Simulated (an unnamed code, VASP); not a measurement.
**CaTa in VASP and in the unnamed code**

```
Ca Ta
1.0
     3.67537    0.00000    0.00000
     0.00000    3.67537    0.00000
     0.00000    0.00000    3.67537
Ca Ta
1 1
Cartesian
  0.0000 0.0000 0.0000
  1.8377 1.8377 1.8377
```

Alike in both runs: functional PBE; k mesh 6 × 6 × 6; occupations gaussian, width 0.1 eV; no spin polarisation.

The unnamed code relaxed the structure, and its values are those at the end. VASP's run is a single point on that final structure, the one shown.

|  | VASP | unnamed code |
| --- | --- | --- |
| version | VASP 6.6.1 | unnamed code |
| potentials or method | VASP PAW PBE potentials, release 64 (Ca_sv, Ta_pv) | scalar-relativistic, plane waves, PAW |
| plane-wave cutoff (eV) | 500 | 420 |
| valence electrons in the cell | 21 | 23 |

|  | VASP | unnamed code | unnamed code less VASP |
| --- | --- | --- | --- |
| gap on the k mesh at the Fermi level (eV) | none | none | - |
| pressure (GPa) | -0.1 | -0.1 | -0.04 |

A gap of «none» marks a metal or a gap that the smearing closes. The functional is the same, so the differences come from potentials, cutoffs and numerics. VASP's potentials hold 21 valence electrons a cell and the unnamed code's 23, so a difference there can come from the potentials and not from the codes.

Neither program's run includes spin-orbit coupling.

How long it took:

|  | VASP | unnamed code |
| --- | --- | --- |
| wall time | not given | 1.6 s |
| run on | 1 core | 1 thread |
| processor | Intel Xeon 8259CL | AMD EPYC 9B45 (Zen 5) |
| launch command | `mpirun -np 1 vasp_std > vasp.out` | `dft run input.yaml --threads 1 --pin off --max-ram 2560MiB --backend cpu --events-out ev --progress --plain --runs-dir out` |

Each time is that of a single run on a host shared with other jobs, which can slow it. The unnamed code's time covers its whole relaxation, of 4 steps. The unnamed code was a development build. These times show the scale of the cost.
